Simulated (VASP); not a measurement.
# BiTe (Fm-3m) in VASP: relaxation of cell and atoms with LDA

Aim: the relaxation of cell and atoms of BiTe with LDA.

All numbers are computed with VASP 6.6.1; they aren't measurements. Logs are shortened: lines on timing, memory, paths and dates and some standing lists are left out, and cuts for length are marked.

### 1 The cell of the first run

It takes space group Fm-3m (No. 225, cubic). The conventional cell has a = 6.374 Å, b = 6.374 Å, c = 6.374 Å, α = 90.00°, β = 90.00°, γ = 90.00°. Bi (site symmetry m-3m) has 6 Te at 3.19 Å within 4.2 Å. Within 4.2 Å of Te (site symmetry m-3m) lie 6 Bi at 3.19 Å.

### 2 Relaxation of cell and atoms, LDA

Contents of INCAR:

```
SYSTEM = BiTe
PREC = Accurate
ENCUT = 500
EDIFF = 1E-7
ISMEAR = -1
SIGMA = 0.05
LREAL = .False.
LASPH = .True.
NELM = 120
ALGO = Normal
ISIF = 3
LWAVE = .False.
LCHARG = .False.
IBRION = 2
NSW = 100
EDIFFG = -0.005
GGA_COMPAT = .False.
NELMIN = 4
```

Contents of KPOINTS:

```
Automatic mesh
0
Gamma
  9 9 9
  0 0 0
```

Contents of POSCAR:

```
BiTe
1.0
    0.0000000000      3.1869031609      3.1869031609
    3.1869031609      0.0000000000      3.1869031609
    3.1869031609      3.1869031609      0.0000000000
Bi Te
1 1
Direct
    0.0000000000      0.0000000000      0.0000000000
    0.5000000000      0.5000000000      0.5000000000
```

Potentials or basis: VASP PAW LDA potentials, release 64 (Bi_d, Te).

Run with:

```
$ cat potpaw_LDA.64/Bi_d/POTCAR potpaw_LDA.64/Te/POTCAR > POTCAR
$ mpirun -np 1 vasp_std > vasp.out
```

OUTCAR:

```text
SYSTEM = BiTe
   PREC = Accurate
   ENCUT = 500
   EDIFF = 1E-7
   ISMEAR = -1
   LREAL = .False.
   LASPH = .True.
   NELM = 120
   ISIF = 3
   IBRION = 2
   NSW = 100
   EDIFFG = -0.005
   NELMIN = 4

 ion  position               nearest neighbor table
   1  0.000  0.000  0.000-   2 3.19   2 3.19   2 3.19   2 3.19   2 3.19   2 3.19
   2  0.500  0.500  0.500-   1 3.19   1 3.19   1 3.19   1 3.19   1 3.19   1 3.19

  LATTYP: Found a face centered cubic cell.
 ALAT       =     6.3738063218

  Lattice vectors:

 A1 = (   0.0000000000,   3.1869031609,   3.1869031609)
 A2 = (   3.1869031609,   0.0000000000,   3.1869031609)
 A3 = (   3.1869031609,   3.1869031609,   0.0000000000)

Analysis of symmetry for initial positions (statically):
=====================================================================
 Subroutine PRICEL returns:
 Original cell was already a primitive cell.

 Routine SETGRP: Setting up the symmetry group for a
 face centered cubic supercell.

 Subroutine GETGRP returns: Found 48 space group operations
 (whereof 48 operations were pure point group operations)
 out of a pool of 48 trial point group operations.

The static configuration has the point symmetry O_h .

Analysis of symmetry for dynamics (positions and initial velocities):
=====================================================================
 Subroutine PRICEL returns:
 Original cell was already a primitive cell.

 Routine SETGRP: Setting up the symmetry group for a
 face centered cubic supercell.

 Subroutine GETGRP returns: Found 48 space group operations
 (whereof 48 operations were pure point group operations)
 out of a pool of 48 trial point group operations.

The dynamic configuration has the point symmetry O_h .

 Subroutine INISYM returns: Found 48 space group operations
 (whereof 48 operations are pure point group operations),
 and found     1 'primitive' translations

----------------------------------------------------------------------------------------

                                     Primitive cell

  volume of cell :      64.7346

  direct lattice vectors                    reciprocal lattice vectors
     0.000000000  3.186903161  3.186903161    -0.156892122  0.156892122  0.156892122
     3.186903161  0.000000000  3.186903161     0.156892122 -0.156892122  0.156892122
     3.186903161  3.186903161  0.000000000     0.156892122  0.156892122 -0.156892122

  length of vectors
     4.506961672  4.506961672  4.506961672     0.271745127  0.271745127  0.271745127

  position of ions in fractional coordinates (direct lattice)
     0.000000000  0.000000000  0.000000000
     0.500000000  0.500000000  0.500000000

  ion indices of the primitive-cell ions
   primitive index   ion index
                 1           1
                 2           2

----------------------------------------------------------------------------------------

 KPOINTS: Automatic mesh

Automatic generation of k-mesh.
 Grid dimensions read from file:
 generate k-points for:    9    9    9

 Generating k-lattice:

  Cartesian coordinates                     Fractional coordinates (reciprocal lattice)
    -0.017432458  0.017432458  0.017432458     0.111111111  0.000000000  0.000000000
     0.017432458 -0.017432458  0.017432458     0.000000000  0.111111111  0.000000000
     0.017432458  0.017432458 -0.017432458     0.000000000  0.000000000  0.111111111

  Length of vectors
     0.030193903  0.030193903  0.030193903

  Shift w.r.t. Gamma in fractional coordinates (k-lattice)
     0.000000000  0.000000000  0.000000000

 Subroutine IBZKPT returns following result:
 ===========================================

 Found     35 irreducible k-points:

 Following reciprocal coordinates:
            Coordinates               Weight
  0.000000  0.000000  0.000000      1.000000
  0.111111  0.000000  0.000000      8.000000
  0.222222  0.000000  0.000000      8.000000
  0.333333  0.000000  0.000000      8.000000
  0.444444  0.000000  0.000000      8.000000
  0.111111  0.111111  0.000000      6.000000
[... 16 lines left out ...]
 -0.333333  0.333333  0.000000     12.000000
  0.444444  0.444444  0.000000      6.000000
 [... further k-points ...]
   k-points           NKPTS =     35   k-points in BZ     NKDIM =     35   number of bands    NBANDS=     14
   number of dos      NEDOS =    301   number of ions     NIONS =      2
   total plane-waves  NPLWV =  46656
   dimension x,y,z NGX =    36 NGY =   36 NGZ =   36
   dimension x,y,z NGXF=    72 NGYF=   72 NGZF=   72
   ions per type =               1   1
   NGX,Y,Z   is equivalent  to a cutoff of  13.28, 13.28, 13.28 a.u.
   NGXF,Y,Z  is equivalent  to a cutoff of  26.56, 26.56, 26.56 a.u.
 SYSTEM =  BiTe
   PREC   = accura    normal or accurate (medium, high low for compatibility)
   ISTART =      0    job   : 0-new  1-cont  2-samecut
   ICHARG =      2    charge: 1-file 2-atom 10-const
   ISPIN  =      1    spin polarized calculation?
   LNONCOLLINEAR =      F non collinear calculations
   LSORBIT =      F    spin-orbit coupling
   LASPH  =      T    aspherical Exc in radial PAW
   ENCUT  =  500.0 eV  36.75 Ry    6.06 a.u.   8.22  8.22  8.22*2*pi/ulx,y,z
   NELM   =    120;   NELMIN=  4; NELMDL= -5     # of ELM steps
   EDIFF  = 0.1E-06   stopping-criterion for ELM
   LREAL  =      F    real-space projection
   EDIFFG = -.5E-02   stopping-criterion for IOM
   NSW    =    100    number of steps for IOM
   IBRION =      2    ionic relax: 0-MD 1-quasi-New 2-CG
   NFREE  =      1    steps in history (QN), initial steepest desc. (CG)
   ISIF   =      3    stress and relaxation
   ISYM   =      2    0-nonsym 1-usesym 2-fastsym
   POTIM  = 0.5000    time-step for ionic-motion
   TEBEG  =    0.0;   TEEND  =   0.0 temperature during run
   PSTRESS=    0.0 pullay stress
   NELECT =      21.0000    total number of electrons
   NUPDOWN=      -1.0000    fix difference up-down
   EMIN   =  10.00;   EMAX   =-10.00  energy-range for DOS
   EFERMI =   0.00;   METHOD = LEGACY
   ISMEAR =    -1;   SIGMA  =   0.05  broadening in eV -4-tet -1-fermi 0-gaus
   EFERMI_NEDOS =   21; number of points for ismear=-14 and -15
   IALGO  =     38    algorithm
   IMIX   =      4    mixing-type and parameters
     AMIX     =   0.40;   BMIX     =  1.00
     AMIX_MAG =   1.60;   BMIX_MAG =  1.00
  volume/ion in A,a.u.               =      32.37       218.43
  Fermi-wavevector in a.u.,A,eV,Ry     =   1.124870  2.125696 17.215899  1.265333
  Thomas-Fermi vector in A             =   2.261544
   LORBIT       =      0    0 simple, 1 ext, 2 COOP (PROOUT), +10 PAW based schemes
   GGA     = CA    functional components
   LHFCALC =     F    Hartree Fock is set to
   AEXX    =    0.0000 exact exchange contribution
   IVDW    =     0    specifies the selected vdW correction
   LEPSILON=     F    determine dielectric tensor
   LRPA    =     F    only Hartree local field effects (RPA)
 conjugate gradient relaxation of ions
 non-spin polarized calculation
  energy-cutoff  :      500.00
  volume of cell :       64.73
 maximum number of plane-waves:      1657
 NGX is ok and might be reduce to    36

--------------------------------------- Ionic step        1  -------------------------------------------

 number of electron      21.0000003 magnetization

 Free energy of the ion-electron system (eV)
  ---------------------------------------------------
  ext. energy  EPLUGINS =         0.00000000
  ---------------------------------------------------
  free energy    TOTEN  =        -8.51935214 eV

  energy without entropy =       -8.50673426  energy(sigma->0) =       -8.51304320

------------------------ aborting loop because EDIFF is reached ----------------------------------------

  FORCE on cell =-STRESS in cart. coord.  units (eV):
  Direction    XX          YY          ZZ          XY          YZ          ZX
  --------------------------------------------------------------------------------------
  -------------------------------------------------------------------------------------
  Total       -0.2164021     -0.2164021     -0.2164021      0.0000000      0.0000000     -0.0000000
  in kB       -5.3559360     -5.3559360     -5.3559360      0.0000000      0.0000000     -0.0000000
  external PRESSURE =      -5.3559360 kB  Pullay stress =       0.0000000 kB
[... 57 lines left out ...]
  energy  without entropy=       -8.5075440183  energy(sigma->0) =       -8.51377429

--------------------------------------- Ionic step        3  -------------------------------------------

 number of electron      21.0000002 magnetization

 Free energy of the ion-electron system (eV)
  ---------------------------------------------------
  ext. energy  EPLUGINS =         0.00000000
  ---------------------------------------------------
  free energy    TOTEN  =        -8.52042229 eV

  energy without entropy =       -8.50790789  energy(sigma->0) =       -8.51416509

 E-fermi :   7.0750     XC(G=0):  -9.9161

 val. band max:        7.0672823274   @ k =  -0.3333   0.3333   0.1111
 cond. band min:       7.1106631408   @ k =   0.3333   0.0000   0.0000
 fundamental gap:      0.0433808133
 Fermi energy:         7.0749716604

 k-point     1 :       0.0000    0.0000    0.0000
  band No.  band energies     occupation
      1     -15.9779      2.00000
      2     -15.9779      2.00000
      3     -15.9669      2.00000
      4     -15.9669      2.00000
      5     -15.9669      2.00000
      6      -6.8027      2.00000
      7      -0.8400      2.00000
      8       4.4467      2.00000
      9       4.4467      2.00000
     10       4.4467      2.00000
     11       9.3582      0.00000
     12       9.3582      0.00000
     13       9.3582      0.00000
     14      11.7220      0.00000
[... 375 lines left out ...]
 k-point    24 :       0.4444    0.4444    0.0000
  band No.  band energies     occupation
      1     -15.9969      2.00000
      2     -15.9722      2.00000
      3     -15.9715      2.00000
      4     -15.9538      2.00000
      5     -15.9538      2.00000
      6      -4.9653      2.00000
      7      -2.8280      2.00000
      8       1.2920      2.00000
      9       2.9001      2.00000
     10       2.9001      2.00000
     11       9.2001      0.00000
     12      10.8619      0.00000
     13      10.8619      0.00000
     14      12.0376      0.00000

 [... further k-points ...]

------------------------ aborting loop because EDIFF is reached ----------------------------------------

  FORCE on cell =-STRESS in cart. coord.  units (eV):
  Direction    XX          YY          ZZ          XY          YZ          ZX
  --------------------------------------------------------------------------------------
  -------------------------------------------------------------------------------------
  Total        0.0005090      0.0005090      0.0005090      0.0000000      0.0000000     -0.0000000
  in kB        0.0127223      0.0127223      0.0127223      0.0000000      0.0000000     -0.0000000
  external PRESSURE =       0.0127223 kB  Pullay stress =       0.0000000 kB
[... 17 lines left out ...]
  FREE ENERGIE OF THE ION-ELECTRON SYSTEM (eV)
  ---------------------------------------------------
  free  energy   TOTEN  =        -8.5204222900 eV

  energy  without entropy=       -8.5079078895  energy(sigma->0) =       -8.51416509

 reached required accuracy - stopping structural energy minimisation
```

It took 65 s on 1 thread of Intel Xeon 8481C, shared host; peak memory 0.19 GiB.

What came out:

```
Free energy                           : -8.5204 eV
Relaxed volume                        : 32.05 Å³/atom
Relaxed cell                          : a = 4.492 Å, b = 4.492 Å, c = 4.492 Å, α = 60.00°, β = 60.00°, γ = 60.00°
Space group after relaxing (to 0.1 Å) : Fm-3m (No. 225)
Energy gained by relaxing             : 0.5 meV/atom
Ionic steps                           : 3
Pressure after relaxing               : 0.0 GPa
Band gap on the k mesh                : zero (an odd number of electrons rules out a gap without spin polarisation)
```

Step by step:
```tsv
step	energy change (eV)	largest force (eV/Å)	pressure (GPa)	volume (Å³)
1	0.0000	0.0000	-0.54	64.73
2	-0.0007	0.0000	0.36	63.73
3	-0.0011	0.0000	0.00	64.11
```

Final structure:
```xyz
2
Lattice="0.0000 3.1766 3.1766 3.1766 0.0000 3.1766 3.1766 3.1766 0.0000" Properties=species:S:1:pos:R:3 pbc="T T T"
Bi    0.0000    0.0000    0.0000
Te    3.1766    3.1766    3.1766
```

Caveat: spin-orbit coupling is left out, which moves the levels of the heavy elements; an odd number of electrons without spin polarisation forces a metal; a magnetic or distorted state may lie lower.

The gap in the log of VASP goes by the Fermi energy; the results here count the filled bands.